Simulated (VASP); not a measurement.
SrCl2, 3 atoms in the cell. It takes space group Fm-3m (No. 225, cubic). Conventional cell: a = 6.995 Å, b = 6.995 Å, c = 6.995 Å, α = 90.00°, β = 90.00°, γ = 90.00°. Sr (site symmetry m-3m) has 8 Cl at 3.03 Å within 4.0 Å. Cl (site symmetry -43m) has 4 Sr at 3.03 Å and 6 Cl at 3.50 Å within 4.0 Å. 

| Quantity | Value |
| --- | --- |
| Program | VASP 6.6.1 |
| Task | single point |
| Functional | r2SCAN |
| Potentials or basis | VASP PAW PBE potentials, release 64 (Sr_sv, Cl) |
| Cutoff | 550 eV |
| k mesh | 4 × 4 × 4 |
| Occupations | gaussian, width 0.01 eV |
| Spin | no spin polarisation |
| Dipole correction | no |
| Further INCAR settings | ALGO = Normal; EDIFF = 1e-06; NBANDS = 19 |

Potentials or basis: VASP PAW PBE potentials, release 64 (Sr_sv, Cl).

Run with:

```sh
$ cat potpaw_PBE.64/Sr_sv/POTCAR potpaw_PBE.64/Cl/POTCAR > POTCAR
$ cp INCAR.step1 INCAR
$ mpirun -np 1 vasp_std > vasp.out
$ cp INCAR.step2 INCAR
$ mpirun -np 1 vasp_std > vasp.out
```

Hardware: 1 thread of Intel Xeon 8259CL, on a shared host.

Estimate the wall time of this run.

Run time: 2.3 min on 1 thread of Intel Xeon 8259CL, on a shared host, peak memory 0.25 GiB. Counts: k points 8.
